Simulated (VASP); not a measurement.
# LiF (F-43m) in VASP: G0W0 quasiparticle levels with LDA

Aim: the G0W0 quasiparticle levels of LiF with LDA.

Everything below comes from runs of VASP 6.6.1. Logs are shortened: lines on timing, memory, paths and dates and some standing lists are left out, and cuts for length are marked.

## 1. The cell of the first run

The structure is cubic, space group F-43m (No. 216). Conventional cell: a = 4.289 Å, b = 4.289 Å, c = 4.289 Å, α = 90.00°, β = 90.00°, γ = 90.00°. Within 2.5 Å of Li (site symmetry -43m) lie 4 F at 1.86 Å. F (site symmetry -43m) has 4 Li at 1.86 Å within 2.5 Å.

## 2. G0W0 quasiparticle levels, LDA

File POSCAR:

```
LiF
1.0
    0.0000000000      2.1446105498      2.1446105498
    2.1446105498      0.0000000000      2.1446105498
    2.1446105498      2.1446105498      0.0000000000
Li F
1 1
Direct
    0.0000000000      0.0000000000      0.0000000000
    0.2500000000      0.2500000000      0.2500000000
```

File INCAR.step1:

```
SYSTEM = LiF
PREC = Accurate ; ENCUT = 500
EDIFF = 1E-8 ; ISMEAR = 0
SIGMA = 0.01 ; LREAL = .False.
LASPH = .True. ; NELM = 80
ALGO = Normal ; LWAVE = .True.
LCHARG = .False. ; GGA = CA
```

File INCAR.step2:

```
SYSTEM = LiF
PREC = Accurate ; ENCUT = 500
EDIFF = 1E-8 ; ISMEAR = 0
SIGMA = 0.01 ; LREAL = .False.
LASPH = .True. ; NELM = 1
ALGO = Exact ; LWAVE = .True.
LCHARG = .False. ; GGA = CA
NBANDS = 55 ; LOPTICS = .True.
ISTART = 1
```

File INCAR.step3:

```
SYSTEM = LiF
PREC = Accurate ; ENCUT = 500
EDIFF = 1E-8 ; ISMEAR = 0
SIGMA = 0.01 ; LREAL = .False.
LASPH = .True. ; ALGO = EVGW0
LWAVE = .False. ; LCHARG = .False.
GGA = CA ; NELMGW = 1
NBANDS = 55 ; ENCUTGW = 200.0
NOMEGA = 96 ; PRECFOCK = Fast
ISTART = 1 ; NBANDSGW = 12
OMEGAMAX = 20
```

File KPOINTS:

```
Automatic mesh
0
Gamma
  6 6 6
  0 0 0
```

Potentials or basis: VASP PAW LDA potentials, release 64 (Li_GW, F_GW).

Command:

```console
$ cat potpaw_LDA.64/Li_GW/POTCAR potpaw_LDA.64/F_GW/POTCAR > POTCAR
$ cp INCAR.step1 INCAR
$ mpirun -np 1 vasp_std > vasp.out
$ cp INCAR.step2 INCAR
$ mpirun -np 1 vasp_std > vasp.out
$ cp INCAR.step3 INCAR
$ mpirun -np 1 vasp_std > vasp.out
```

OUTCAR:

```text
SYSTEM = LiF
   PREC = Accurate
   ENCUT = 500
   EDIFF = 1E-8
   ISMEAR = 0
   LREAL = .False.
   LASPH = .True.
   GGA = CA
   NELMGW = 1
   ENCUTGW = 200.0
   PRECFOCK = Fast
   ISTART = 1

 ion  position               nearest neighbor table
   1  0.000  0.000  0.000-   2 1.86   2 1.86   2 1.86   2 1.86
   2  0.250  0.250  0.250-   1 1.86   1 1.86   1 1.86   1 1.86

  LATTYP: Found a face centered cubic cell.
 ALAT       =     4.2892210996

  Lattice vectors:

 A1 = (   0.0000000000,   2.1446105498,   2.1446105498)
 A2 = (   2.1446105498,   0.0000000000,   2.1446105498)
 A3 = (   2.1446105498,   2.1446105498,   0.0000000000)

Analysis of symmetry for initial positions (statically):
=====================================================================
 Subroutine PRICEL returns:
 Original cell was already a primitive cell.

 Routine SETGRP: Setting up the symmetry group for a
 face centered cubic supercell.

 Subroutine GETGRP returns: Found 24 space group operations
 (whereof 24 operations were pure point group operations)
 out of a pool of 48 trial point group operations.

The static configuration has the point symmetry T_d .

Analysis of symmetry for dynamics (positions and initial velocities):
=====================================================================
 Subroutine PRICEL returns:
 Original cell was already a primitive cell.

 Routine SETGRP: Setting up the symmetry group for a
 face centered cubic supercell.

 Subroutine GETGRP returns: Found 24 space group operations
 (whereof 24 operations were pure point group operations)
 out of a pool of 48 trial point group operations.

The dynamic configuration has the point symmetry T_d .

 Subroutine INISYM returns: Found 24 space group operations
 (whereof 24 operations are pure point group operations),
 and found     1 'primitive' translations
[... 79 lines left out ...]
   ICHARG =      0    charge: 1-file 2-atom 10-const
   ISPIN  =      1    spin polarized calculation?
   LNONCOLLINEAR =      F non collinear calculations
   LSORBIT =      F    spin-orbit coupling
   LASPH  =      T    aspherical Exc in radial PAW
   ENCUT  =  500.0 eV  36.75 Ry    6.06 a.u.   5.53  5.53  5.53*2*pi/ulx,y,z
   NELM   =     60;   NELMIN=  2; NELMDL=  0     # of ELM steps
   EDIFF  = 0.1E-07   stopping-criterion for ELM
   LREAL  =      F    real-space projection
   EDIFFG = 0.1E-06   stopping-criterion for IOM
   NSW    =      0    number of steps for IOM
   IBRION =     -1    ionic relax: 0-MD 1-quasi-New 2-CG
   NFREE  =      0    steps in history (QN), initial steepest desc. (CG)
   ISIF   =      0    stress and relaxation
   ISYM   =      3    0-nonsym 1-usesym 2-fastsym
   POTIM  = 0.5000    time-step for ionic-motion
   TEBEG  =    0.0;   TEEND  =   0.0 temperature during run
   PSTRESS=    0.0 pullay stress
   NELECT =       8.0000    total number of electrons
   NUPDOWN=      -1.0000    fix difference up-down
   EMIN   =  10.00;   EMAX   =-10.00  energy-range for DOS
   EFERMI =   0.00;   METHOD = LEGACY
   ISMEAR =     0;   SIGMA  =   0.01  broadening in eV -4-tet -1-fermi 0-gaus
   EFERMI_NEDOS =   21; number of points for ismear=-14 and -15
   IALGO  =     38    algorithm
   IMIX   =      4    mixing-type and parameters
     AMIX     =   0.40;   BMIX     =  1.00
     AMIX_MAG =   1.60;   BMIX_MAG =  1.00
  volume/ion in A,a.u.               =       9.86        66.56
  Fermi-wavevector in a.u.,A,eV,Ry     =   1.211750  2.289876 19.977955  1.468338
  Thomas-Fermi vector in A             =   2.347256
   LORBIT       =      0    0 simple, 1 ext, 2 COOP (PROOUT), +10 PAW based schemes
   GGA     = CA    functional components
   LHFCALC =     T    Hartree Fock is set to
   PRECFOCK=fast      Normal, Fast or Accurate (Low or Medium for compatibility)
   ENCUT4O =  -1.0   cutoff for four orbital integrals eV
   NKREDX  =     1    reduce k-point grid by
   NKREDY  =     1    reduce k-point grid by
   NKREDZ  =     1    reduce k-point grid by
   AEXX    =    1.0000 exact exchange contribution
   HFSCREEN=    0.0000 screening length (either q_TF or 0.3 A-1)
   HFSCREENC=   0.0000 screening length for correlation (either q_TF or 0.3 A-1)
   ENCUTFOCK=  -1.0 apply spherical cutoff to Coloumb kernel
   IVDW    =     0    specifies the selected vdW correction
   LEPSILON=     F    determine dielectric tensor
   LRPA    =     F    only Hartree local field effects (RPA)
   LRPAFORCE           =     F    calculate RPA forces
   ENCUTGW             = 200.0    cutoff for response function in eV
   ENCUTGWSOFT         = 160.0    soft cutoff for Coulomb kernel in GW response function in eV
   ENCUTLF             =  -1.0    cutoff for local field effects
   NELMGW              =     1    number of iterations in solving QP/BSE equation
   NELMHF              =     1    number of iterations in the inner HF iteration
   NKREDLFX            =     1    NKREDLFY  =   1   NKREDLFZ  =   1
 non-spin polarized calculation
 Gauss-broadening in eV      SIGMA  =   0.01
  energy-cutoff  :      500.00
  volume of cell :       19.73
 maximum number of plane-waves:       531
 NGX is ok and might be reduce to    24
  NGX = 14; NGY = 14; NGZ = 14
   NGX = 11   NGY = 11   NGZ = 11
 maximum number of plane-waves:       138

 QP shifts <psi_nk| G(iteration)W_0 |psi_nk>: iteration 1
 for sc-GW calculations column KS-energies equals QP-energies in previous step
 and V_xc(KS)=  KS-energies - (<T + V_ion + V_H > + <T+V_H+V_ion>^1  + <V_x>^1)

 k-point   1 :       0.0000    0.0000    0.0000
  band No.  KS-energies  QP-energies   sigma(KS)   V_xc(KS)     V^pw_x(r,r')   Z            occupation Imag(sigma)

      1     -22.1378     -26.1416     -27.8195     -22.0832     -36.4956       0.6980       2.0000       0.8622
      2      -3.1764      -5.7170     -25.7429     -22.5802     -30.3273       0.8033       2.0000       0.0388
      3      -3.1764      -5.7170     -25.7429     -22.5802     -30.3273       0.8033       2.0000       0.0388
      4      -3.1764      -5.7170     -25.7429     -22.5802     -30.3273       0.8033       2.0000       0.0388
      5       4.4288       6.4303      -6.8181      -9.0713      -4.2044       0.8883       0.0000      -0.0318
      6      15.8818      18.8273      -5.1392      -8.4868      -1.9662       0.8799       0.0000      -0.0496
      7      15.8818      18.8273      -5.1392      -8.4868      -1.9662       0.8799       0.0000      -0.0496
      8      15.8818      18.8273      -5.1392      -8.4868      -1.9662       0.8799       0.0000      -0.0496
      9      24.5514      26.8264      -5.4712      -7.8870      -1.5606       0.9417       0.0000      -0.6303
     10      24.5514      26.8264      -5.4712      -7.8870      -1.5606       0.9417       0.0000      -0.6303
     11      24.5514      26.8264      -5.4712      -7.8870      -1.5606       0.9417       0.0000      -0.6303
     12      25.9381      28.6321      -6.1133      -9.2743      -2.5051       0.8523       0.0000      -0.3936
[... 228 lines left out ...]
      1     -21.8286     -25.6557     -28.3841     -22.6132     -37.0008       0.6632       2.0000       0.7613
      2      -4.6721      -7.4293     -23.4418     -19.9611     -27.8454       0.7921       2.0000       0.0486
      3      -4.1449      -6.8033     -24.0529     -20.7212     -28.4773       0.7979       2.0000       0.0441
      4      -3.9697      -6.6858     -24.5706     -21.1659     -29.0792       0.7978       2.0000       0.0434
      5       8.0505      10.3148      -6.3422      -8.9100      -3.6316       0.8819       0.0000      -0.0356
      6      12.1228      14.7568      -8.4652     -11.5353      -5.5570       0.8580       0.0000      -0.0466
      7      13.9642      16.7536      -6.6812      -9.9361      -3.4248       0.8570       0.0000      -0.0586
      8      16.5764      19.3762      -8.0850     -11.4900      -4.6346       0.8223       0.0000      -0.1124
      9      18.9528      21.8204      -5.6986      -9.0045      -2.2847       0.8674       0.0000      -0.0992
     10      25.4314      28.4771      -6.8158     -10.3382      -3.0178       0.8647       0.0000      -0.4819
     11      26.6610      29.2132      -5.7140      -8.6977      -1.9283       0.8554       0.0000      -0.4420
     12      29.9065      33.0318      -6.2720      -9.9087      -2.7165       0.8594       0.0000      -0.5144
```

Wall time 63 s (1 thread of Intel Xeon 6975P-C (Granite Rapids), shared host); peak memory 0.32 GiB.

What came out:

```
Quasiparticle gap                                   : 12.15 eV
Least direct quasiparticle gap                      : 12.15 eV
Band gap of the starting levels on the mesh         : 7.61 eV
Least direct gap of the starting levels on the mesh : 7.61 eV
```

Caveat: the k points lie up to 0.42 Å⁻¹ apart; bands, screening cutoff and mesh are small and nothing is extrapolated, so the quasiparticle values aren't converged; the structure was generated, so it needn't be the stable form of LiF.
